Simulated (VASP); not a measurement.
A run of VASP 6.6.1 is set up as follows.

The input INCAR:

```
SYSTEM = Ga4N4O
PREC = Accurate ; ENCUT = 520
EDIFF = 1E-7 ; ISMEAR = 0
SIGMA = 0.05 ; LREAL = .FALSE.
LASPH = .TRUE. ; NELM = 150
ALGO = Normal ; ISIF = 2
LWAVE = .FALSE. ; LCHARG = .TRUE.
ISPIN = 2 ; MAGMOM = 0 0 0 0 0 0 0 0 2
LORBIT = 11 ; LDIPOL = .TRUE.
IDIPOL = 3 ; DIPOL = 0.5 0.5 0.373
GGA = PE ; LELF = .TRUE.
LVHAR = .TRUE. ; LVACPOTAV = .TRUE.
NBANDS = 53
```

KPOINTS

```
Automatic mesh
0
G
  9 9 1
  0 0 0
```

File POSCAR:

```
Ga4N4O
1.0
    3.2186527295      0.0000000000      0.0000000000
   -1.6093263648      2.7874350297      0.0000000000
    0.0000000000      0.0000000000     24.0281843518
N Ga O
4 4 1
Direct
    0.3333333333      0.6666666667      0.1664711716
    0.6666666667      0.3333333333      0.2755823724
    0.3333333333      0.6666666667      0.3877397629
    0.6666666667      0.3333333333      0.4977426840
    0.6666666667      0.3333333333      0.1933710436
    0.3333333333      0.6666666667      0.3024822443
    0.6666666667      0.3333333333      0.4109598618
    0.3333333333      0.6666666667      0.5213953817
    0.3333333333      0.6666666667      0.6000900149
```

Potentials or basis: VASP PAW PBE potentials, release 64 (N, Ga_d, O).

Run with:

```console
$ cat potpaw_PBE.64/N/POTCAR potpaw_PBE.64/Ga_d/POTCAR potpaw_PBE.64/O/POTCAR > POTCAR
$ mpirun -np 1 vasp_std > vasp.out
```

Problem. Estimate the largest force.

Solution. 1.958 eV/Å.

Problem. What does it give for the site moments?

Solution. N -0.00, +0.00, +0.01, +0.05; Ga +0.00, -0.01 (each value once); O +1.01 μB.

Problem. Predict the net moment.

Solution. 1.31 μB per cell.

Forces on the atoms (eV/Å):
```
N    0.000  0.000  1.464
N    0.000  0.000  0.903
N    0.000  0.000 -0.986
N    0.000  0.000 -1.342
Ga   0.000  0.000 -1.958
Ga   0.000  0.000 -0.036
Ga   0.000  0.000  1.340
Ga   0.000  0.000  0.529
O    0.000  0.000  0.086
```

Timing: the PBE single point behind this (9 atoms in its input) took 20 min of wall time on one MPI rank of Intel Xeon 8481C. The host was shared, so the time is rough.
